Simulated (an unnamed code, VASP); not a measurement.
**C: VASP beside the unnamed code**

```xyz
2
Lattice="0.0000 1.7863 1.7863 1.7863 0.0000 1.7863 1.7863 1.7863 0.0000" Properties=species:S:1:pos:R:3 pbc="T T T"
C    -0.4466   -0.4466   -0.4466
C     0.4466    0.4466    0.4466
```

Alike in both runs: task relaxation of cell and atoms; functional LDA; k mesh 16 × 16 × 16; occupations fermi-dirac, width 0.02 eV; no spin polarisation.

|  | VASP | unnamed code |
| --- | --- | --- |
| version | VASP 6.6.1 | unnamed code |
| potentials or method | VASP PAW LDA potentials, release 64 (C) | PAW with the unnamed code's default frozen-core files, scalar-relativistic |
| plane-wave cutoff (eV) | 600 | 420 |
| valence electrons in the cell | 8 | 8 |

|  | VASP | unnamed code | unnamed code less VASP |
| --- | --- | --- | --- |
| gap on the k mesh at the Fermi level, each at its own relaxed structure (eV) | 4.17 | 4.17 | +0.007 |
| relaxed volume (Å³/atom) | 5.52 | 5.51 | -0.009 |
| relaxed length of the cell vector where the two differ most in proportion (Å) | 2.499 | 2.497 | -0.0013 |

LDA's correlation is that of Perdew and Zunger in VASP and of Perdew and Wang (1992) in the unnamed code.

Cost of the runs:

- unnamed code: 2.8 s of wall time on 2 threads of an Intel Xeon Platinum 8488C (Sapphire Rapids), started by `dft run input.yaml --threads 2 --pin off --max-ram 4096MiB --backend cpu --events-out ev --progress --plain --runs-dir out`.

Each time is that of a single run on a host shared with other jobs, which can slow it. The unnamed code's time covers its whole relaxation, of 7 steps. The unnamed code was a development build. These times show the scale of the cost.
